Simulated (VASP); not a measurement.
Here is a VASP 6.6.1 calculation.

The input INCAR:

```
SYSTEM = AgO2
PREC = Accurate
ENCUT = 600
EDIFF = 1E-7
ISMEAR = 0
SIGMA = 0.1
LREAL = .FALSE.
LASPH = .TRUE.
NELM = 80
ALGO = Normal
ISIF = 4
LWAVE = .FALSE.
LCHARG = .FALSE.
GGA = PE
IBRION = 2
NSW = 50
EDIFFG = -0.01
```

The input KPOINTS:

```
Automatic mesh
0
G
  8 6 10
  0 0 0
```

File POSCAR:

```
AgO2
1.0
    4.1282173364      0.0000000000      0.0000000000
    0.0000000000      5.1770712772      0.0000000000
    0.0000000000      0.0000000000      3.4777096774
Ag O
2 4
Direct
    0.0000000000      0.0000000000      0.0000000000
    0.5000000000      0.5000000000      0.5000000000
    0.8662074660      0.5794293919      0.0000000000
    0.1337925340      0.4205706081      0.0000000000
    0.3662074660      0.9205706081      0.5000000000
    0.6337925340      0.0794293919      0.5000000000
```

Potentials or basis: VASP PAW PBE potentials, release 64 (Ag, O).

Command:

```bash
$ cat potpaw_PBE.64/Ag/POTCAR potpaw_PBE.64/O/POTCAR > POTCAR
$ mpirun -np 1 vasp_std > vasp.out
```

(1) Predict the band gap on the k mesh.

Answers

(1) zero (bands 23 and 24 overlap by 2.23 eV).

Time and hardware: the PBE cell relaxation behind this (6 atoms in its input) took 18 min on one MPI rank of Intel Xeon Platinum 8124M (Skylake/Cascade Lake). The host was shared with other jobs, which can slow a run.
